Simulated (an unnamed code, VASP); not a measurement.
**One calculation of BaTiO3, two programs**

```
Ba Ti O
1.0
     3.99980    0.00000    0.00000
     0.00000    3.99980    0.00000
     0.00000    0.00000    3.89746
Ba Ti O
1 1 3
Direct
  0.00000 0.00000 0.00492
  0.50000 0.50000 0.50333
  0.50000 0.50000 0.00694
  0.50000 0.00000 0.50641
  0.00000 0.50000 0.50641
```

Change from the starting cell: z stretched by -3 %, ions relaxed.

Alike in both runs: functional PBE; k mesh 8 × 8 × 8; occupations fermi-dirac, width 0.02 eV; no spin polarisation.

The unnamed code relaxed the structure, and its values are those at the end. VASP's run is a single point on that final structure, the one shown.

```csv
,VASP,unnamed code
version,VASP 6.6.1,unnamed code
potentials or method,"VASP PAW PBE potentials, release 64 (Ba_sv, Ti_sv, O_h)","plane-wave PAW, scalar-relativistic"
plane-wave cutoff (eV),1340,420
valence electrons in the cell,40,40
```

The unnamed code gave:

```
gap on the k mesh at the Fermi level (eV) : 1.81
pressure (GPa)                            : 7.4
```

What did VASP give for the same quantities?

gap on the k mesh at the Fermi level (eV): 1.75; pressure (GPa): 9.3.

The unnamed code's warnings: stress scf threshold loose.

Spin-orbit coupling is off throughout.

Cost of the runs:

|  | unnamed code | VASP |
| --- | --- | --- |
| wall time | 50 s | not given |
| run on | 1 thread | 1 core |
| processor | Intel Xeon Platinum 8488C (Sapphire Rapids) | Intel Xeon Platinum 8488C (Sapphire Rapids) |
| launch command | `dft run input.yaml --threads 1 --pin off --max-ram 3072MiB --backend cpu --events-out ev --progress --plain --runs-dir out` | `mpirun -np 1 vasp_std > vasp.out` |

Each run was timed once on a shared host, so it is rough. The unnamed code's time covers its whole relaxation, of 5 steps. The unnamed code was a development build.
